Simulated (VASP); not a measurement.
# CrB3 (I4/mmm) in VASP: single point with PBE

Aim: the single point of CrB3 with PBE.

Program: VASP 6.6.1. These are calculated values, not measurements. Logs are shortened: lines on timing, memory, paths and dates and some standing lists are left out, and cuts for length are marked.

## 1. The cell of the first run

It takes space group I4/mmm (No. 139, tetragonal). The conventional cell has a = 2.895 Å, b = 2.895 Å, c = 6.781 Å, α = 90.00°, β = 90.00°, γ = 90.00°. Within 2.7 Å of Cr (site symmetry 4/mmm) lie 12 B at 2.05 to 2.23 Å. Within 2.7 Å of B (site symmetry 4/mmm) lie 4 Cr at 2.05 Å and 8 B at 2.23 Å. B (site symmetry -4m2) has 8 B at 2.05 to 2.23 Å and 4 Cr at 2.23 Å within 2.7 Å.

## 2. Single point, PBE

Contents of INCAR:

```
SYSTEM = CrB3
PREC     = Accurate       ! precision mode
ENCUT    = 520            ! plane-wave cutoff, eV
EDIFF    = 1E-7           ! SCF threshold, eV
ISMEAR   = 0              ! smearing method
SIGMA    = 0.1            ! smearing width, eV
LREAL    = .False.        ! projectors in reciprocal space
LASPH    = .True.         ! aspherical terms in the spheres
NELM     = 80             ! most SCF steps
ALGO     = Normal         ! electronic algorithm
ISIF     = 2              ! what is computed and relaxed
LWAVE    = .False.        ! write WAVECAR
LCHARG   = .False.        ! write CHGCAR
GGA      = PE             ! functional
NBANDS   = 18             ! bands
```

Contents of KPOINTS:

```
Automatic mesh
0
Gamma
  22 22 22
  0 0 0
```

Contents of POSCAR:

```
CrB3
1.0
   -1.4474512547      1.4474512547      3.3904721533
    1.4474512547     -1.4474512547      3.3904721533
    1.4474512547      1.4474512547     -3.3904721533
Cr B
1 3
Direct
    0.0000000000      0.0000000000      0.0000000000
    0.5000000000      0.5000000000      0.0000000000
    0.2500000000      0.7500000000      0.5000000000
    0.7500000000      0.2500000000      0.5000000000
```

Potentials or basis: VASP PAW PBE potentials, release 64 (Cr_pv, B).

On the command line:

```sh
$ cat potpaw_PBE.64/Cr_pv/POTCAR potpaw_PBE.64/B/POTCAR > POTCAR
$ mpirun -np 1 vasp_std > vasp.out
```

OUTCAR:

```text
SYSTEM = CrB3
   PREC = Accurate
   ENCUT = 520
   EDIFF = 1E-7
   ISMEAR = 0
   LREAL = .False.
   LASPH = .True.
   NELM = 80
   ISIF = 2
   GGA = PE

 ion  position               nearest neighbor table
   1  0.000  0.000  0.000-   2 2.05   2 2.05   2 2.05   2 2.05   4 2.23   3 2.23   4 2.23   3 2.23
                             4 2.23   4 2.23   3 2.23   3 2.23
   2  0.500  0.500  0.000-   1 2.05   1 2.05   1 2.05   1 2.05
   3  0.250  0.750  0.500-   4 2.05   4 2.05   4 2.05   4 2.05   1 2.23   1 2.23   1 2.23   1 2.23

   4  0.750  0.250  0.500-   3 2.05   3 2.05   3 2.05   3 2.05   1 2.23   1 2.23   1 2.23   1 2.23

  LATTYP: Found a body centered tetragonal cell.
 ALAT       =     2.8949025094
 C/A-ratio  =     2.3423739779

  Lattice vectors:

 A1 = (  -1.4474512547,   1.4474512547,   3.3904721533)
 A2 = (   1.4474512547,  -1.4474512547,   3.3904721533)
 A3 = (   1.4474512547,   1.4474512547,  -3.3904721533)

Analysis of symmetry for initial positions (statically):
=====================================================================
 Subroutine PRICEL returns:
 Original cell was already a primitive cell.

 Routine SETGRP: Setting up the symmetry group for a
 body centered tetragonal supercell.

 Subroutine GETGRP returns: Found 16 space group operations
 (whereof 16 operations were pure point group operations)
 out of a pool of 16 trial point group operations.

The static configuration has the point symmetry D_4h.

Analysis of symmetry for dynamics (positions and initial velocities):
=====================================================================
 Subroutine PRICEL returns:
 Original cell was already a primitive cell.

 Routine SETGRP: Setting up the symmetry group for a
 body centered tetragonal supercell.

 Subroutine GETGRP returns: Found 16 space group operations
 (whereof 16 operations were pure point group operations)
 out of a pool of 16 trial point group operations.

The dynamic configuration has the point symmetry D_4h.

 Subroutine INISYM returns: Found 16 space group operations
 (whereof 16 operations are pure point group operations),
 and found     1 'primitive' translations

----------------------------------------------------------------------------------------

                                     Primitive cell

  volume of cell :      28.4137

  direct lattice vectors                    reciprocal lattice vectors
    -1.447451255  1.447451255  3.390472153     0.000000000  0.345434776  0.147472086
     1.447451255 -1.447451255  3.390472153     0.345434776  0.000000000  0.147472086
     1.447451255  1.447451255 -3.390472153     0.345434776  0.345434776  0.000000000

  length of vectors
     3.960496395  3.960496395  3.960496395     0.375597125  0.375597125  0.488518545

  position of ions in fractional coordinates (direct lattice)
     0.000000000  0.000000000  0.000000000
     0.500000000  0.500000000  0.000000000
     0.250000000  0.750000000  0.500000000
     0.750000000  0.250000000  0.500000000

  ion indices of the primitive-cell ions
   primitive index   ion index
                 1           1
                 2           2
                 3           3
                 4           4

----------------------------------------------------------------------------------------

 KPOINTS: Automatic mesh

Automatic generation of k-mesh.
 Grid dimensions read from file:
 generate k-points for:   22   22   22

 Generating k-lattice:

  Cartesian coordinates                     Fractional coordinates (reciprocal lattice)
     0.000000000  0.015701581  0.006703277     0.045454545 -0.000000000  0.000000000
     0.015701581  0.000000000  0.006703277    -0.000000000  0.045454545  0.000000000
     0.015701581  0.015701581  0.000000000     0.000000000  0.000000000  0.045454545

  Length of vectors
     0.017072597  0.017072597  0.022205388

  Shift w.r.t. Gamma in fractional coordinates (k-lattice)
     0.000000000  0.000000000  0.000000000

 Subroutine IBZKPT returns following result:
 ===========================================

 Found    834 irreducible k-points:

 Following reciprocal coordinates:
            Coordinates               Weight
  0.000000  0.000000  0.000000      1.000000
  0.045455  0.000000 -0.000000      8.000000
  0.090909  0.000000 -0.000000      8.000000
  0.136364 -0.000000  0.000000      8.000000
  0.181818  0.000000 -0.000000      8.000000
  0.227273  0.000000 -0.000000      8.000000
[... 16 lines left out ...]
  0.500000  0.045455  0.000000     16.000000
 -0.454545  0.045455  0.000000     16.000000
 [... further k-points ...]
   k-points           NKPTS =    834   k-points in BZ     NKDIM =    834   number of bands    NBANDS=     18
   number of dos      NEDOS =    301   number of ions     NIONS =      4
   total plane-waves  NPLWV =  27000
   dimension x,y,z NGX =    30 NGY =   30 NGZ =   30
   dimension x,y,z NGXF=    60 NGYF=   60 NGZF=   60
   ions per type =               1   3
   NGX,Y,Z   is equivalent  to a cutoff of  12.59, 12.59, 12.59 a.u.
   NGXF,Y,Z  is equivalent  to a cutoff of  25.19, 25.19, 25.19 a.u.
 SYSTEM =  CrB3
   PREC   = accura    normal or accurate (medium, high low for compatibility)
   ISTART =      0    job   : 0-new  1-cont  2-samecut
   ICHARG =      2    charge: 1-file 2-atom 10-const
   ISPIN  =      1    spin polarized calculation?
   LNONCOLLINEAR =      F non collinear calculations
   LSORBIT =      F    spin-orbit coupling
   LASPH  =      T    aspherical Exc in radial PAW
   ENCUT  =  520.0 eV  38.22 Ry    6.18 a.u.   7.36  7.36  7.36*2*pi/ulx,y,z
   NELM   =     80;   NELMIN=  2; NELMDL= -5     # of ELM steps
   EDIFF  = 0.1E-06   stopping-criterion for ELM
   LREAL  =      F    real-space projection
   EDIFFG = 0.1E-05   stopping-criterion for IOM
   NSW    =      0    number of steps for IOM
   IBRION =     -1    ionic relax: 0-MD 1-quasi-New 2-CG
   NFREE  =      0    steps in history (QN), initial steepest desc. (CG)
   ISIF   =      2    stress and relaxation
   ISYM   =      2    0-nonsym 1-usesym 2-fastsym
   POTIM  = 0.5000    time-step for ionic-motion
   TEBEG  =    0.0;   TEEND  =   0.0 temperature during run
   PSTRESS=    0.0 pullay stress
   NELECT =      21.0000    total number of electrons
   NUPDOWN=      -1.0000    fix difference up-down
   EMIN   =  10.00;   EMAX   =-10.00  energy-range for DOS
   EFERMI =   0.00;   METHOD = LEGACY
   ISMEAR =     0;   SIGMA  =   0.10  broadening in eV -4-tet -1-fermi 0-gaus
   EFERMI_NEDOS =   21; number of points for ismear=-14 and -15
   IALGO  =     38    algorithm
   IMIX   =      4    mixing-type and parameters
     AMIX     =   0.40;   BMIX     =  1.00
     AMIX_MAG =   1.60;   BMIX_MAG =  1.00
  volume/ion in A,a.u.               =       7.10        47.94
  Fermi-wavevector in a.u.,A,eV,Ry     =   1.480148  2.797075 29.808175  2.190839
  Thomas-Fermi vector in A             =   2.594218
   LORBIT       =      0    0 simple, 1 ext, 2 COOP (PROOUT), +10 PAW based schemes
   GGA     = PE    functional components
   LHFCALC =     F    Hartree Fock is set to
   AEXX    =    0.0000 exact exchange contribution
   IVDW    =     0    specifies the selected vdW correction
   LEPSILON=     F    determine dielectric tensor
   LRPA    =     F    only Hartree local field effects (RPA)
 non-spin polarized calculation
 Gauss-broadening in eV      SIGMA  =   0.10
  energy-cutoff  :      520.00
  volume of cell :       28.41
 maximum number of plane-waves:       789
 NGX is ok and might be reduce to    30
   NGX = 15   NGY = 15   NGZ = 15

 number of electron      20.9999996 magnetization

 Free energy of the ion-electron system (eV)
  ---------------------------------------------------
  ext. energy  EPLUGINS =         0.00000000
  ---------------------------------------------------
  free energy    TOTEN  =       -28.70173053 eV

  energy without entropy =      -28.69251906  energy(sigma->0) =      -28.69712479

 E-fermi :  11.2556     XC(G=0): -13.4161

 val. band max:       11.2532326543   @ k =  -0.3182  -0.3636   0.0455
 cond. band min:      11.2565258311   @ k =   0.4545   0.3182   0.0000
 fundamental gap:      0.0032931768
 Fermi energy:        11.2555538219

 k-point     1 :       0.0000    0.0000    0.0000
  band No.  band energies     occupation
      1     -32.4211      2.00000
      2     -32.4211      2.00000
      3     -32.2626      2.00000
      4      -4.7977      2.00000
      5       4.6234      2.00000
      6       5.0506      2.00000
[... 10 lines left out ...]
     17      16.1347      0.00000
     18      18.3616      0.00000

 k-point     2 :       0.0455    0.0000   -0.0000
  band No.  band energies     occupation
      1     -32.4249      2.00000
      2     -32.4207      2.00000
      3     -32.2623      2.00000
      4      -4.7585      2.00000
      5       4.4115      2.00000
      6       5.2482      2.00000
[... 10 lines left out ...]
     17      16.4471      0.00000
     18      18.2533      0.00000

 k-point     3 :       0.0909    0.0000   -0.0000
  band No.  band energies     occupation
      1     -32.4357      2.00000
      2     -32.4195      2.00000
      3     -32.2615      2.00000
      4      -4.6412      2.00000
      5       4.0693      2.00000
      6       5.5166      2.00000
[... 10 lines left out ...]
     17      17.1066      0.00000
     18      18.2410      0.00000

 k-point     4 :       0.1364   -0.0000    0.0000
  band No.  band energies     occupation
      1     -32.4527      2.00000
      2     -32.4175      2.00000
      3     -32.2603      2.00000
      4      -4.4472      2.00000
      5       3.7091      2.00000
      6       5.6001      2.00000
[... 375 lines left out ...]
      4      -1.1231      2.00000
      5       0.0251      2.00000
      6       3.3452      2.00000
[... 10 lines left out ...]
     17      17.6228      0.00000
     18      18.2554      0.00000

 k-point    23 :       0.5000    0.0455    0.0000
  band No.  band energies     occupation
      1     -32.6014      2.00000
      2     -32.4039      2.00000
      3     -32.2489      2.00000
      4      -0.6485      2.00000
      5      -0.4696      2.00000
      6       3.3744      2.00000
[... 10 lines left out ...]
     17      17.5270      0.00000
     18      18.2550      0.00000

 k-point    24 :      -0.4545    0.0455    0.0000
  band No.  band energies     occupation
      1     -32.5978      2.00000
      2     -32.4043      2.00000
      3     -32.2490      2.00000
      4      -1.2945      2.00000
      5       0.1916      2.00000
      6       3.4839      2.00000
[... 10 lines left out ...]
     17      17.8682      0.00000
     18      18.2573      0.00000

 [... further k-points ...]

------------------------ aborting loop because EDIFF is reached ----------------------------------------

  FORCE on cell =-STRESS in cart. coord.  units (eV):
  Direction    XX          YY          ZZ          XY          YZ          ZX
  --------------------------------------------------------------------------------------
  -------------------------------------------------------------------------------------
  Total       -0.0007055     -0.0007055     -0.0323660      0.0000000      0.0000000      0.0000000
  in kB       -0.0397815     -0.0397815     -1.8250376      0.0000000      0.0000000      0.0000000
  external PRESSURE =      -0.6348669 kB  Pullay stress =       0.0000000 kB

 VOLUME and BASIS-vectors are now :
 -----------------------------------------------------------------------------
  energy-cutoff  :      520.00
  volume of cell :       28.41
      direct lattice vectors                 reciprocal lattice vectors
    -1.447451255  1.447451255  3.390472153     0.000000000  0.345434776  0.147472086
     1.447451255 -1.447451255  3.390472153     0.345434776  0.000000000  0.147472086
     1.447451255  1.447451255 -3.390472153     0.345434776  0.345434776  0.000000000

 POSITION                                       TOTAL-FORCE (eV/Angst)
 -----------------------------------------------------------------------------------
      0.00000      0.00000      0.00000         0.000000     -0.000000      0.000000
      0.00000      0.00000      3.39047         0.000000     -0.000000      0.000000
      1.44745     -0.00000      1.69524         0.000000      0.000000     -0.000000
     -0.00000      1.44745      1.69524        -0.000000      0.000000     -0.000000
 -----------------------------------------------------------------------------------
    total drift:                               -0.000000      0.000000      0.000000

  FREE ENERGIE OF THE ION-ELECTRON SYSTEM (eV)
  ---------------------------------------------------
  free  energy   TOTEN  =       -28.7017305277 eV

  energy  without entropy=      -28.6925190597  energy(sigma->0) =      -28.69712479
```

It took 8.9 min on 1 thread of Intel Xeon Platinum 8488C (Sapphire Rapids), shared host; peak memory 0.5 GiB.

What came out:

| Property | Result |
| --- | --- |
| Free energy | -28.7017 eV |
| Pressure | -0.1 GPa |
| Band gap on the k mesh | zero (an odd number of electrons rules out a gap without spin polarisation) |

Stress tensor (GPa, compression positive):
```
 0.00  0.00  0.00
 0.00  0.00  0.00
 0.00  0.00 -0.18
```

Levels at points of the mesh, in eV from the Fermi level:
| k point | band 6 | band 7 | band 8 | band 9 | band 10 | band 11 | band 12 | band 13 | band 14 | band 15 |
| --- | --- | --- | --- | --- | --- | --- | --- | --- | --- | --- |
| (0.00, 0.00, 0.00) | -6.20 | -4.67 | -4.46 | -4.46 | -0.78 | 0.71 | 0.71 | 2.81 | 2.81 | 3.21 |
| (0.50, 0.00, 0.00) | -7.90 | -5.49 | -4.69 | -3.20 | -1.66 | 0.41 | 1.51 | 2.07 | 3.82 | 4.23 |
| (0.50, 0.50, 0.00) | -7.96 | -7.57 | -5.86 | -5.16 | -4.40 | 0.46 | 0.98 | 2.80 | 2.82 | 2.88 |
| (0.50, 0.50, 0.50) | -4.71 | -3.72 | -3.72 | -2.37 | -1.01 | -1.01 | -0.72 | 4.24 | 4.24 | 4.50 |

Caveat: the run has no spin polarisation.
